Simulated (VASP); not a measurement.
Here is a VASP 6.6.1 calculation.

File POSCAR:

```
RbBr
1.0
    5.8901391669      0.0000000000      0.0000000000
   -2.9450695835      5.1010101504      0.0000000000
    0.0000000000      0.0000000000      6.8703324972
Rb Br
2 2
Direct
    0.3412361571      0.6481081007     -0.0539167500
    0.6768329939      0.3335108047      0.4363478771
    0.3362700149      0.6805140350      0.4394852798
    0.6444026600      0.3391469433      0.9275661698
```

Contents of INCAR.step1:

```
SYSTEM = RbBr
PREC = Accurate
ENCUT = 520
ISMEAR = -1
SIGMA = 0.146
LREAL = .False.
LASPH = .True.
NELM = 80
NBANDS = 24
GGA = PE
ALGO = Normal
EDIFF = 1E-4
LWAVE = .True.
LCHARG = .False.
```

File INCAR.step2:

```
SYSTEM = RbBr
PREC = Accurate
ENCUT = 520
EDIFF = 1E-6
ISMEAR = -1
SIGMA = 0.146
LREAL = .False.
LASPH = .True.
NELM = 80
ALGO = Normal
ISIF = 2
LWAVE = .False.
LCHARG = .False.
METAGGA = R2SCAN
LMIXTAU = .True.
NBANDS = 24
ISTART = 1
```

Contents of KPOINTS:

```
Automatic mesh
0
Gamma
  6 6 2
  0 0 0
```

Potentials or basis: VASP PAW PBE potentials, release 64 (Rb_sv, Br).

The run is started by

```console
$ cat potpaw_PBE.64/Rb_sv/POTCAR potpaw_PBE.64/Br/POTCAR > POTCAR
$ cp INCAR.step1 INCAR
$ mpirun -np 1 vasp_std > vasp.out
$ cp INCAR.step2 INCAR
$ mpirun -np 1 vasp_std > vasp.out
```

What does it give for the largest force?

0.514 eV/Å.

Estimate the band gap on the k mesh.

4.65 eV.

What does it give for the pressure?

0.2 GPa.

Stress tensor (GPa, compression positive):
```
 0.47 -0.39 -0.05
-0.39  0.14  0.03
-0.05  0.03  0.10
```

Caveat: the k points lie up to 0.46 Å⁻¹ apart; the atoms stand as in a frame of molecular dynamics; the structure was generated, so it needn't be the stable form of RbBr; the PAW data sets were made with another functional, which shifts forces and pressure a little. A k mesh can miss the band edges.

Time and hardware: the r2SCAN single point behind this (4 atoms in its input) took 30 min on one MPI rank of Intel Xeon 8259CL. The host was shared with other jobs, which can slow a run.
